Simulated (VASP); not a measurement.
**Ni3C2 (an interface model): single point with PBEsol+D3(BJ)**

System: Ni3C2 (an interface model).

```
CELL_PARAMETERS angstrom
2.42527 0.00000 0.00000
-1.21264 2.10035 0.00000
0.00000 0.00000 20.86045
ATOMIC_POSITIONS crystal
Ni 0.00000 0.00000 0.33556
Ni 0.66667 0.33333 0.43049
Ni 0.33333 0.66667 0.52542
C 0.00000 0.00000 0.66444
C 0.33333 0.66667 0.66444
```

```
Program             : VASP 6.6.1
Task                : single point
Functional          : PBEsol
Dispersion          : D3(BJ)
Potentials or basis : VASP PAW PBE potentials, release 64 (Ni, C)
Cutoff              : 520 eV
k mesh              : 10 × 10 × 1
Occupations         : methfessel-paxton, width 0.1 eV
Spin                : collinear spin, ferromagnetic start
Starting moments    : [0.7, 0.7, 0.7, 0.0, 0.0] μB
```

```
Largest force                                         : 0.075 eV/Å
Net moment                                            : 2.10 μB per cell
Site moments                                          : Ni +0.71, +0.74, +0.67; C +0.00, -0.00 μB
Valence electrons inside the program's atomic spheres : Ni 9.28, 9.44, 9.31; C 2.70
Dispersion energy per atom                            : -0.219 eV
```

Forces in eV/Å, atoms in the order of the input:
```
Ni   0.000  0.000  0.075
Ni   0.000  0.000 -0.006
Ni   0.000  0.000 -0.068
C    0.000  0.000  0.040
C    0.000  0.000 -0.040
```

Levels at points of the mesh, in eV from the Fermi level:
Spin up:
```csv
k point,band 18,band 19,band 20,band 21,band 22,band 23
"(0.00, 0.00, 0.00)",-0.97,-0.97,-0.97,-0.68,-0.68,0.43
"(0.50, 0.00, 0.00)",-0.42,-0.40,0.50,1.44,2.44,2.75
```
Spin down:
```csv
k point,band 15,band 16,band 17,band 18,band 19,band 20,band 21,band 22
"(0.00, 0.00, 0.00)",-1.51,-0.67,-0.66,-0.66,-0.27,-0.27,0.11,0.11
"(0.50, 0.00, 0.00)",-0.01,0.08,0.24,0.41,0.45,0.60,1.59,2.69
```

Wall time 4.7 min on 1 thread of Intel(R) Xeon(R) Platinum 8488C (Sapphire Rapids), on a shared host, peak memory 0.29 GiB.

Caveat: the PAW data sets were made with another functional, which shifts forces and pressure a little.
